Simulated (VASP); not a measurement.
# HfC (P6_3/mmc) in VASP: notebook

The runs below take HfC through single point, with PBEsol.

Program: VASP 6.6.1. These are calculated values, not measurements. Logs are shortened: lines on timing, memory, paths and dates and some standing lists are left out, and cuts for length are marked.

### 1 The cell of the first run

The structure is hexagonal, space group P6_3/mmc (No. 194). The conventional cell has a = 3.298 Å, b = 3.298 Å, c = 5.132 Å, α = 90.00°, β = 90.00°, γ = 120.00°. Hf (site symmetry -6m2) has 6 C at 2.30 Å within 3.0 Å. Within 3.0 Å of C (site symmetry -3m) lie 6 Hf at 2.30 Å and 2 C at 2.57 Å.

### 2 Single point, PBEsol

INCAR

```
SYSTEM = HfC
PREC = Accurate ; ENCUT = 600
EDIFF = 1E-6 ; ISMEAR = 1
SIGMA = 0.1 ; LREAL = .FALSE.
LASPH = .TRUE. ; NELM = 120
ALGO = Normal ; ISIF = 2
LWAVE = .FALSE. ; LCHARG = .TRUE.
GGA = PS ; LELF = .TRUE.
LVHAR = .TRUE. ; NBANDS = 22
GGA_COMPAT = .FALSE.
```

KPOINTS

```
Automatic mesh
0
G
  8 8 5
  0 0 0
```

POSCAR

```
HfC
1.0
    3.2976866462      0.0000000000      0.0000000000
   -1.6488433280      2.8558804085      0.0000000000
    0.0000000000      0.0000000000      5.1323984344
Hf C
2 2
Direct
    0.6666666667      0.3333333333      0.7500000000
    0.3333333333      0.6666666667      0.2500000000
    0.0000000000      0.0000000000      0.0000000000
    0.0000000000      0.0000000000      0.5000000000
```

Potentials or basis: VASP PAW PBE potentials, release 64 (Hf_pv, C).

Launch:

```bash
cat potpaw_PBE.64/Hf_pv/POTCAR potpaw_PBE.64/C/POTCAR > POTCAR
mpirun -np 1 vasp_std > vasp.out
```

OUTCAR:

```text
SYSTEM = HfC
   PREC = Accurate
   ENCUT = 600
   EDIFF = 1E-6
   ISMEAR = 1
   LREAL = .FALSE.
   LASPH = .TRUE.
   NELM = 120
   ISIF = 2
   GGA = PS

 ion  position               nearest neighbor table
   1  0.667  0.333  0.750-   3 2.30   4 2.30   3 2.30   4 2.30   3 2.30   4 2.30   2 3.20   2 3.20
                             2 3.20   2 3.20   2 3.20   2 3.20
   2  0.333  0.667  0.250-   3 2.30   4 2.30   3 2.30   4 2.30   3 2.30   4 2.30   1 3.20   1 3.20
                             1 3.20   1 3.20   1 3.20   1 3.20
   3  0.000  0.000  0.000-   1 2.30   2 2.30   1 2.30   2 2.30   1 2.30   2 2.30
   4  0.000  0.000  0.500-   1 2.30   2 2.30   1 2.30   2 2.30   1 2.30   2 2.30

  LATTYP: Found a hexagonal cell.
 ALAT       =     3.2976866462
 C/A-ratio  =     1.5563632889

  Lattice vectors:

 A1 = (   3.2976866462,   0.0000000000,   0.0000000000)
 A2 = (  -1.6488433280,   2.8558804085,   0.0000000000)
 A3 = (   0.0000000000,   0.0000000000,   5.1323984344)

Analysis of symmetry for initial positions (statically):
=====================================================================
 Subroutine PRICEL returns:
 Original cell was already a primitive cell.

 Routine SETGRP: Setting up the symmetry group for a
 hexagonal supercell.

 Subroutine GETGRP returns: Found 24 space group operations
 (whereof 12 operations were pure point group operations)
 out of a pool of 24 trial point group operations.

The static configuration has the point symmetry D_3d.
 The point group associated with its full space group is D_6h.

Analysis of symmetry for dynamics (positions and initial velocities):
=====================================================================
 Subroutine PRICEL returns:
 Original cell was already a primitive cell.

 Routine SETGRP: Setting up the symmetry group for a
 hexagonal supercell.

 Subroutine GETGRP returns: Found 24 space group operations
 (whereof 12 operations were pure point group operations)
 out of a pool of 24 trial point group operations.

The dynamic configuration has the point symmetry D_3d.
 The point group associated with its full space group is D_6h.

 Subroutine INISYM returns: Found 24 space group operations
 (whereof 12 operations are pure point group operations),
 and found     1 'primitive' translations

----------------------------------------------------------------------------------------

                                     Primitive cell

  volume of cell :      48.3359

  direct lattice vectors                    reciprocal lattice vectors
     3.297686646  0.000000000  0.000000000     0.303242881  0.175077360  0.000000000
    -1.648843328  2.855880409  0.000000000     0.000000000  0.350154718  0.000000000
     0.000000000  0.000000000  5.132398434     0.000000000  0.000000000  0.194840680

  length of vectors
     3.297686646  3.297686648  5.132398434     0.350154719  0.350154718  0.194840680

  position of ions in fractional coordinates (direct lattice)
     0.666666667  0.333333333  0.750000000
     0.333333333  0.666666667  0.250000000
     0.000000000  0.000000000  0.000000000
     0.000000000  0.000000000  0.500000000

  ion indices of the primitive-cell ions
   primitive index   ion index
                 1           1
                 2           2
                 3           3
                 4           4

----------------------------------------------------------------------------------------

 KPOINTS: Automatic mesh

Automatic generation of k-mesh.
 Grid dimensions read from file:
 generate k-points for:    8    8    5

 Generating k-lattice:

  Cartesian coordinates                     Fractional coordinates (reciprocal lattice)
     0.037905360  0.021884670  0.000000000     0.125000000  0.000000000  0.000000000
     0.000000000  0.043769340  0.000000000     0.000000000  0.125000000  0.000000000
     0.000000000  0.000000000  0.038968136     0.000000000  0.000000000  0.200000000

  Length of vectors
     0.043769340  0.043769340  0.038968136

  Shift w.r.t. Gamma in fractional coordinates (k-lattice)
     0.000000000  0.000000000  0.000000000

 Subroutine IBZKPT returns following result:
 ===========================================

 Found     30 irreducible k-points:

 Following reciprocal coordinates:
            Coordinates               Weight
  0.000000  0.000000  0.000000      1.000000
  0.125000  0.000000  0.000000      6.000000
  0.250000  0.000000  0.000000      6.000000
  0.375000 -0.000000  0.000000      6.000000
  0.500000  0.000000  0.000000      3.000000
  0.125000  0.125000  0.000000      6.000000
[... 16 lines left out ...]
  0.250000  0.000000  0.400000     12.000000
  0.375000 -0.000000  0.400000     12.000000
 [... further k-points ...]
   k-points           NKPTS =     30   k-points in BZ     NKDIM =     30   number of bands    NBANDS=     22
   number of dos      NEDOS =    301   number of ions     NIONS =      4
   total plane-waves  NPLWV =  32928
   dimension x,y,z NGX =    28 NGY =   28 NGZ =   42
   dimension x,y,z NGXF=    56 NGYF=   56 NGZF=   84
   ions per type =               2   2
   NGX,Y,Z   is equivalent  to a cutoff of  14.12, 14.12, 13.60 a.u.
   NGXF,Y,Z  is equivalent  to a cutoff of  28.23, 28.23, 27.21 a.u.
 SYSTEM =  HfC
   PREC   = accura    normal or accurate (medium, high low for compatibility)
   ISTART =      0    job   : 0-new  1-cont  2-samecut
   ICHARG =      2    charge: 1-file 2-atom 10-const
   ISPIN  =      1    spin polarized calculation?
   LNONCOLLINEAR =      F non collinear calculations
   LSORBIT =      F    spin-orbit coupling
   LASPH  =      T    aspherical Exc in radial PAW
   ENCUT  =  600.0 eV  44.10 Ry    6.64 a.u.   6.59  6.59 10.25*2*pi/ulx,y,z
   NELM   =    120;   NELMIN=  2; NELMDL= -5     # of ELM steps
   EDIFF  = 0.1E-05   stopping-criterion for ELM
   LREAL  =      F    real-space projection
   EDIFFG = 0.1E-04   stopping-criterion for IOM
   NSW    =      0    number of steps for IOM
   IBRION =     -1    ionic relax: 0-MD 1-quasi-New 2-CG
   NFREE  =      0    steps in history (QN), initial steepest desc. (CG)
   ISIF   =      2    stress and relaxation
   ISYM   =      2    0-nonsym 1-usesym 2-fastsym
   POTIM  = 0.5000    time-step for ionic-motion
   TEBEG  =    0.0;   TEEND  =   0.0 temperature during run
   PSTRESS=    0.0 pullay stress
   NELECT =      28.0000    total number of electrons
   NUPDOWN=      -1.0000    fix difference up-down
   EMIN   =  10.00;   EMAX   =-10.00  energy-range for DOS
   EFERMI =   0.00;   METHOD = LEGACY
   ISMEAR =     1;   SIGMA  =   0.10  broadening in eV -4-tet -1-fermi 0-gaus
   EFERMI_NEDOS =   21; number of points for ismear=-14 and -15
   IALGO  =     38    algorithm
   IMIX   =      4    mixing-type and parameters
     AMIX     =   0.40;   BMIX     =  1.00
     AMIX_MAG =   1.60;   BMIX_MAG =  1.00
  volume/ion in A,a.u.               =      12.08        81.55
  Fermi-wavevector in a.u.,A,eV,Ry     =   1.364701  2.578911 25.339619  1.862409
  Thomas-Fermi vector in A             =   2.490994
   LORBIT       =      0    0 simple, 1 ext, 2 COOP (PROOUT), +10 PAW based schemes
   GGA     = PS    functional components
   LHFCALC =     F    Hartree Fock is set to
   AEXX    =    0.0000 exact exchange contribution
   IVDW    =     0    specifies the selected vdW correction
   LEPSILON=     F    determine dielectric tensor
   LRPA    =     F    only Hartree local field effects (RPA)
 non-spin polarized calculation
 Methfessel and Paxton  Order N= 1 SIGMA  =   0.10
  energy-cutoff  :      600.00
  volume of cell :       48.34
 maximum number of plane-waves:      1641
 NGX is ok and might be reduce to    28

 number of electron      28.0000002 magnetization

 Free energy of the ion-electron system (eV)
  ---------------------------------------------------
  ext. energy  EPLUGINS =         0.00000000
  ---------------------------------------------------
  free energy    TOTEN  =       -43.62427671 eV

  energy without entropy =      -43.62373716  energy(sigma->0) =      -43.62409686

 E-fermi :   6.4225     XC(G=0): -12.6151

 val. band max:        6.4208214928   @ k =   0.0000   0.0000   0.2000
 cond. band min:       6.4503468847   @ k =   0.2500   0.2500   0.2000
 fundamental gap:      0.0295253919
 Fermi energy:         6.4225434993

 k-point     1 :       0.0000    0.0000    0.0000
  band No.  band energies     occupation
      1     -23.9030      2.00000
      2     -23.2330      2.00000
      3     -23.2330      2.00000
      4     -23.1302      2.00000
      5     -23.1302      2.00000
      6     -23.0349      2.00000
[... 14 lines left out ...]
     21      10.8750      0.00000
     22      15.1160      0.00000

 k-point     2 :       0.1250    0.0000    0.0000
  band No.  band energies     occupation
      1     -23.8608      2.00000
      2     -23.3184      2.00000
      3     -23.2650      2.00000
      4     -23.2092      2.00000
      5     -23.1338      2.00000
      6     -23.0512      2.00000
[... 14 lines left out ...]
     21      11.7118      0.00000
     22      14.4203      0.00000

 k-point     3 :       0.2500    0.0000    0.0000
  band No.  band energies     occupation
      1     -23.7475      2.00000
      2     -23.5258      2.00000
      3     -23.3871      2.00000
      4     -23.3331      2.00000
      5     -23.1510      2.00000
      6     -23.1013      2.00000
[... 14 lines left out ...]
     21      13.4238      0.00000
     22      13.5256      0.00000

 k-point     4 :       0.3750   -0.0000    0.0000
  band No.  band energies     occupation
      1     -23.7296      2.00000
      2     -23.6032      2.00000
      3     -23.5534      2.00000
      4     -23.3948      2.00000
      5     -23.1819      2.00000
      6     -23.1737      2.00000
[... 14 lines left out ...]
     21      12.9304      0.00000
     22      13.8662      0.00000

 k-point     5 :       0.5000    0.0000    0.0000
  band No.  band energies     occupation
      1     -23.8121      2.00000
      2     -23.6199      2.00000
      3     -23.5185      2.00000
      4     -23.4192      2.00000
      5     -23.2400      2.00000
      6     -23.1840      2.00000
[... 14 lines left out ...]
     21      12.4228      0.00000
     22      13.3070      0.00000

 k-point     6 :       0.1250    0.1250    0.0000
  band No.  band energies     occupation
      1     -23.7829      2.00000
      2     -23.4224      2.00000
      3     -23.4139      2.00000
      4     -23.2565      2.00000
      5     -23.1687      2.00000
      6     -23.0845      2.00000
[... 14 lines left out ...]
     21      12.7717      0.00000
     22      13.5330      0.00000

 k-point     7 :       0.2500    0.1250    0.0000
  band No.  band energies     occupation
      1     -23.6515      2.00000
      2     -23.6319      2.00000
      3     -23.5254      2.00000
      4     -23.3553      2.00000
      5     -23.2105      2.00000
      6     -23.1523      2.00000
[... 324 lines left out ...]
      6     -23.2338      2.00000
[... 14 lines left out ...]
     21      14.2437      0.00000
     22      14.6928      0.00000

 k-point    21 :       0.0000    0.0000    0.4000
  band No.  band energies     occupation
      1     -23.6199      2.00000
      2     -23.3524      2.00000
      3     -23.1976      2.00000
      4     -23.1976      2.00000
      5     -23.1658      2.00000
      6     -23.1658      2.00000
[... 14 lines left out ...]
     21      11.7155      0.00000
     22      12.1806      0.00000

 k-point    22 :       0.1250    0.0000    0.4000
  band No.  band energies     occupation
      1     -23.6218      2.00000
      2     -23.4071      2.00000
      3     -23.2512      2.00000
      4     -23.2200      2.00000
      5     -23.1861      2.00000
      6     -23.1794      2.00000
[... 14 lines left out ...]
     21      12.3922      0.00000
     22      12.5459      0.00000

 k-point    23 :       0.2500    0.0000    0.4000
  band No.  band energies     occupation
      1     -23.6746      2.00000
      2     -23.5698      2.00000
      3     -23.3243      2.00000
      4     -23.2709      2.00000
      5     -23.2146      2.00000
      6     -23.2018      2.00000
[... 14 lines left out ...]
     21      13.5905      0.00000
     22      13.7979      0.00000

 k-point    24 :       0.3750   -0.0000    0.4000
  band No.  band energies     occupation
      1     -23.7992      2.00000
      2     -23.7346      2.00000
      3     -23.3195      2.00000
      4     -23.3185      2.00000
      5     -23.2512      2.00000
      6     -23.2086      2.00000
[... 14 lines left out ...]
     21      14.0958      0.00000
     22      14.3522      0.00000

 [... further k-points ...]

------------------------ aborting loop because EDIFF is reached ----------------------------------------

  FORCE on cell =-STRESS in cart. coord.  units (eV):
  Direction    XX          YY          ZZ          XY          YZ          ZX
  --------------------------------------------------------------------------------------
  -------------------------------------------------------------------------------------
  Total        0.3692188      0.3692188      0.8543648     -0.0000000     -0.0000000      0.0000000
  in kB       12.2384003     12.2384003     28.3194086     -0.0000000     -0.0000000      0.0000000
  external PRESSURE =      17.5987364 kB  Pullay stress =       0.0000000 kB

 VOLUME and BASIS-vectors are now :
 -----------------------------------------------------------------------------
  energy-cutoff  :      600.00
  volume of cell :       48.34
      direct lattice vectors                 reciprocal lattice vectors
     3.297686646  0.000000000  0.000000000     0.303242881  0.175077360  0.000000000
    -1.648843328  2.855880409  0.000000000     0.000000000  0.350154718  0.000000000
     0.000000000  0.000000000  5.132398434     0.000000000  0.000000000  0.194840680

 POSITION                                       TOTAL-FORCE (eV/Angst)
 -----------------------------------------------------------------------------------
      1.64884      0.95196      3.84930        -0.000000      0.000000      0.000000
     -0.00000      1.90392      1.28310         0.000000     -0.000000      0.000000
      0.00000      0.00000      0.00000         0.000000      0.000000      0.000000
      0.00000      0.00000      2.56620        -0.000000      0.000000      0.000000
 -----------------------------------------------------------------------------------
    total drift:                               -0.000000      0.000000     -0.000000

  FREE ENERGIE OF THE ION-ELECTRON SYSTEM (eV)
  ---------------------------------------------------
  free  energy   TOTEN  =       -43.6242767079 eV

  energy  without entropy=      -43.6237371633  energy(sigma->0) =      -43.62409686
```

It took 38 s on 1 thread of Intel Xeon 8481C, shared host; peak memory 0.19 GiB.

Results:

- Free energy: -43.6243 eV
- Pressure: 1.8 GPa
- Band gap on the k mesh: zero (bands 14 and 15 overlap by 1.21 eV)

Stress tensor (GPa, compression positive):
```
1.22 0.00 0.00
0.00 1.22 0.00
0.00 0.00 2.83
```

Caveat: the PAW data sets were made with another functional, which shifts forces and pressure a little; spin-orbit coupling is left out, which moves the levels of the heavy elements.

[end of part 1 of 2]

The gap in the log of VASP goes by the Fermi energy; the results here count the filled bands.